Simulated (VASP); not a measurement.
Here is a VASP 6.6.1 calculation.

The input INCAR:

```
PREC     = Accurate       # precision mode
ENCUT    = 520            # plane-wave cutoff, eV
EDIFF    = 1E-6           # SCF threshold, eV
ISMEAR   = 0              # smearing method
SIGMA    = 0.05           # smearing width, eV
LREAL    = F              # projectors in reciprocal space
LASPH    = T              # aspherical terms in the spheres
NELM     = 120            # most SCF steps
ALGO     = Normal         # electronic algorithm
ISIF     = 2              # what is computed and relaxed
LWAVE    = F              # write WAVECAR
LCHARG   = T              # write CHGCAR
LDIPOL   = T            
IDIPOL   = 3            
DIPOL    = 0.5 0.5 0.230
GGA      = PE             # functional
IVDW     = 12             # dispersion correction
LELF     = T              # ELF
LVHAR    = T            
LVACPOTAV= T            
NBANDS   = 26             # bands
GGA_COMPAT= F            
NELMDL   = -8
```

File KPOINTS:

```
regular mesh
0
Gamma
  6 6 1
```

POSCAR

```
MgO
1.0
    6.5890342365      0.0000000001      0.0000000000
   -3.2945171183      5.7062710352      0.0000000000
    0.0000000000      0.0000000000     17.4000000000
Mg O
4 4
Direct
    0.1666666667      0.3333333333      0.2298850575
    0.1666666667      0.8333333333      0.2298850575
    0.6666666667      0.3333333333      0.2298850575
    0.6666666667      0.8333333333      0.2298850575
    0.3333333333      0.1666666667      0.2298850575
    0.3333333333      0.6666666667      0.2298850575
    0.8333333333      0.1666666667      0.2298850575
    0.8333333333      0.6666666667      0.2298850575
```

Potentials or basis: VASP PAW PBE potentials, release 64 (Mg, O).

The run is started by

```bash
$ cat potpaw_PBE.64/Mg/POTCAR potpaw_PBE.64/O/POTCAR > POTCAR
$ mpirun -np 1 vasp_std > vasp.out
```

Question: What does it give for the band gap on the k mesh?

Answer: 3.38 eV.

Question: What does it give for the dispersion energy per atom?

Answer: -0.080 eV.

The PBE+D3(BJ) single point behind this (8 atoms in its input) took 3.3 min of wall time on one MPI rank of Intel Xeon 8481C. The host was shared, so the time is rough.
